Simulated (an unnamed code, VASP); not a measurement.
## LiTaO2 in VASP and in the unnamed code

Contents of INCAR:

```
SYSTEM = LiTaO2
PREC = Accurate
ENCUT = 600
EDIFF = 1E-7
ISMEAR = 0
SIGMA = 0.1
LREAL = .FALSE.
LASPH = .TRUE.
NELM = 80
ALGO = Normal
ISIF = 3
LWAVE = .FALSE.
LCHARG = .FALSE.
GGA = PE
IBRION = 2
NSW = 90
EDIFFG = -0.04
```

File KPOINTS:

```
regular mesh
0
G
  6 6 6
  0 0 0
```

File POSCAR:

```
LiTaO2
1.0
    1.5355808600      0.8865680200      5.5532108100
   -1.5355808600      0.8865680200      5.5532108100
    0.0000000000     -1.7731360400      5.5532108100
Li Ta O
1 1 2
Direct
    0.0000000000      0.0000000000      0.0000000000
    0.5000000000      0.5000000000      0.5000000000
    0.2328999900      0.2328999900      0.2328999900
    0.7671000100      0.7671000100      0.7671000100
```

Input for the unnamed code:

```yaml
crystal:
  lattice:
    - [1.53558086, 0.88656802, 5.55321081]
    - [-1.53558086, 0.88656802, 5.55321081]
    - [0.0, -1.77313604, 5.55321081]
  atoms:
    - { symbol: Li, position: [0.0, 0.0, 0.0] }
    - { symbol: Ta, position: [0.5, 0.5, 0.5] }
    - { symbol: O, position: [0.23289999, 0.23289999, 0.23289999] }
    - { symbol: O, position: [0.76710001, 0.76710001, 0.76710001] }
basis:
  ecutwfc: 420
kpoints:
  mp_grid: { grid: [6, 6, 6] }
hamiltonian:
  xc: pbe
scf:
  occupations: { method: gaussian, width: 0.1 }
  lower_state_search: "off"
output:
  forces: true
  stress: true
  eigenvalues: true
relax:
  adjacent_minimum: "off"
  f_tol: 0.04
  max_steps: 70
  cell: { stress_tol: 0.4 }
```

Change from the starting cell: species swapped into the RbPrS2 type (R-3m, No. 166).

Alike in both runs: task relaxation of cell and atoms; functional PBE; k mesh 6 × 6 × 6; occupations gaussian, width 0.1 eV; no spin polarisation.

```csv
,VASP,unnamed code
version,VASP 6.6.1,unnamed code
potentials or method,"VASP PAW PBE potentials, release 64 (Li_sv, Ta_pv, O)","scalar-relativistic, plane waves, PAW"
plane-wave cutoff (eV),600,420
valence electrons in the cell,26,28
```

VASP gave:

| Item | Value |
| --- | --- |
| gap on the k mesh at the Fermi level, each at its own relaxed structure (eV) | none |
| relaxed volume (Å³/atom) | 9.68 |
| relaxed length of the cell vector where the two differ most in proportion (Å) | 5.646 |

Problem. Estimate the unnamed code's values.

Solution. gap on the k mesh at the Fermi level, each at its own relaxed structure (eV): none; relaxed volume (Å³/atom): 9.69; relaxed length of the cell vector where the two differ most in proportion (Å): 5.664.

A gap of «none» marks a metal or a gap that the smearing closes. VASP's potentials hold 26 valence electrons a cell and the unnamed code's 28, so a difference there can come from the potentials and not from the codes.

The k mesh is coarse, so the values compare programs but aren't converged. Spin-orbit coupling is off throughout. Noted on VASP's run: the cutoff is under 1.25 times that of the potentials, so the pressure is a little rough.

Run times:

|  | VASP | unnamed code |
| --- | --- | --- |
| wall time | not given | 22 s |
| run on | 1 core | 1 thread |
| processor | Intel Xeon Platinum 8275CL (Skylake/Cascade Lake) | Intel Xeon Platinum 8259CL (Skylake/Cascade Lake) |
| launch command | `mpirun -np 1 vasp_std > vasp.out` | `dft run input.yaml --threads 1 --pin off --max-ram 2560MiB --backend cpu --events-out ev --progress --plain --runs-dir out` |

Each run was timed once on a host shared with other jobs, which can slow it. The unnamed code's time covers its whole relaxation, of 8 steps. The unnamed code was a development build. These times show the scale of the cost.
